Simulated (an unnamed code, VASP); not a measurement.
**Ti in VASP and in the unnamed code**

The input INCAR:

```
SYSTEM = Ti
PREC     = Accurate       ! precision mode
ENCUT    = 400            ! plane-wave cutoff, eV
EDIFF    = 1E-8           ! SCF threshold, eV
ISMEAR   = -1             ! smearing method
SIGMA    = 0.05           ! smearing width, eV
LREAL    = .False.        ! projectors in reciprocal space
LASPH    = .True.         ! aspherical terms in the spheres
NELM     = 120            ! most SCF steps
ALGO     = Normal         ! electronic algorithm
ISIF     = 2              ! what is computed and relaxed
LWAVE    = .False.        ! write WAVECAR
LCHARG   = .False.        ! write CHGCAR
GGA      = PS             ! functional
LEFG     = .True.       
NBANDS   = 19             ! bands
GGA_COMPAT= .False.
```

Contents of KPOINTS:

```
regular mesh
0
Gamma
  9 9 9
  0 0 0
```

Contents of POSCAR:

```
Ti
1.0
    0.0000000000      2.7912246522      2.7912246522
    2.7912246522      0.0000000000      2.7912246522
    2.7912246522      2.7912246522      0.0000000000
Ti
2
Direct
   -0.1250000000     -0.1250000000     -0.1250000000
    0.1250000000      0.1250000000      0.1250000000
```

Input for the unnamed code:

```yaml
crystal:
  lattice:
    - [0.0, 2.7912246522, 2.7912246522]
    - [2.7912246522, 0.0, 2.7912246522]
    - [2.7912246522, 2.7912246522, 0.0]
  atoms:
    - { symbol: Ti, position: [-0.125, -0.125, -0.125] }
    - { symbol: Ti, position: [0.125, 0.125, 0.125] }
kpoints:
  mp_grid: { grid: [9, 9, 9] }
scf:
  occupations: { method: fermi_dirac, width: 0.05 }
hamiltonian:
  xc: pbesol
  pseudopotentials: { kind: all_electron, datasets: crystal }
output:
  forces: true
  stress: true
  eigenvalues: true
  efg: { contact_densities: true }
```

Change from the starting cell: shortest bond scaled by 1, crystal datasets.

Alike in both runs: task electric field gradients; functional PBEsol; k mesh 9 × 9 × 9; occupations fermi-dirac, width 0.05 eV; no spin polarisation.

```csv
,VASP,unnamed code
version,VASP 6.6.1,unnamed code
potentials or method,"VASP PAW PBE potentials, release 64 (Ti_sv), cutoff 400 eV","all-electron PAW with datasets made for the crystal, scalar-relativistic"
```

VASP gave:

```
pressure (GPa) : -1.7
```

Problem. Estimate the unnamed code's values.

Solution. Pressure (GPa): -1.1.

VASP's potentials were made for PBE, not for PBEsol. The unnamed code ran all-electron here, and VASP with PAW potentials.

Cost of the runs:

|  | VASP | unnamed code |
| --- | --- | --- |
| wall time | not given | 5.7 s |
| run on | 1 core | 1 thread |
| processor | Intel Xeon 8259CL | Arm Neoverse V2 |
| launch command | `mpirun -np 1 vasp_std > vasp.out` | `dft run input.yaml --threads 1 --pin off --max-ram 2048MiB --backend cpu --events-out ev --progress --plain --runs-dir out` |

Each run was timed once on a shared host, so it is rough. A time includes anything else that the run computed. The unnamed code was a development build. These times show the scale of the cost.
